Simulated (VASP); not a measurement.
A run of VASP 6.6.1 is set up as follows.

Contents of INCAR:

```
ALGO     = Normal         # electronic algorithm
EDIFF    = 1E-8           # SCF threshold, eV
ENCUT    = 400            # plane-wave cutoff, eV
GGA_COMPAT= F            
ISIF     = 2              # what is computed and relaxed
ISMEAR   = -1             # smearing method
LASPH    = T              # aspherical terms in the spheres
LCHARG   = F              # write CHGCAR
LEFG     = T            
LREAL    = F              # projectors in reciprocal space
LWAVE    = F              # write WAVECAR
NBANDS   = 12             # bands
NELM     = 120            # most SCF steps
PREC     = Accurate       # precision mode
SIGMA    = 0.03           # smearing width, eV
```

KPOINTS

```
k-points
0
Gamma
  12 12 7
```

File POSCAR:

```
Sb
1.0
    3.3690001795      0.0000000000      0.0000000000
   -1.6845000898      2.9176397408      0.0000000000
    0.0000000000      0.0000000000      5.2767000000
Sb
2
Direct
    0.3333333333      0.6666666667      0.2500000000
    0.6666666667      0.3333333333      0.7500000000
```

Potentials or basis: VASP PAW LDA potentials, release 64 (Sb).

Launch:

```console
$ cat potpaw_LDA.64/Sb/POTCAR > POTCAR
$ mpirun -np 1 vasp_std > vasp.out
```

Q: What does it give for the pressure?

A: -0.6 GPa.

Q: Predict the band gap on the k mesh.

A: Zero (bands 5 and 6 overlap by 6.85 eV).

Stress tensor (GPa, compression positive):
```
-0.20  0.00  0.00
 0.00 -0.20  0.00
 0.00  0.00 -1.31
```

Caveat: the cell differs from its parent crystal (zz strain of -1 %); without QUAD_EFG the Cq values of the log hold for a quadrupole moment of 1 mb, not for the nuclei; spin-orbit coupling is left out, which moves the levels of the heavy elements.

Timing: the VASP run behind this (2 atoms in its input) needed 26 s on one MPI rank of Intel Xeon 8481C. The host was shared with other jobs, which can slow a run.
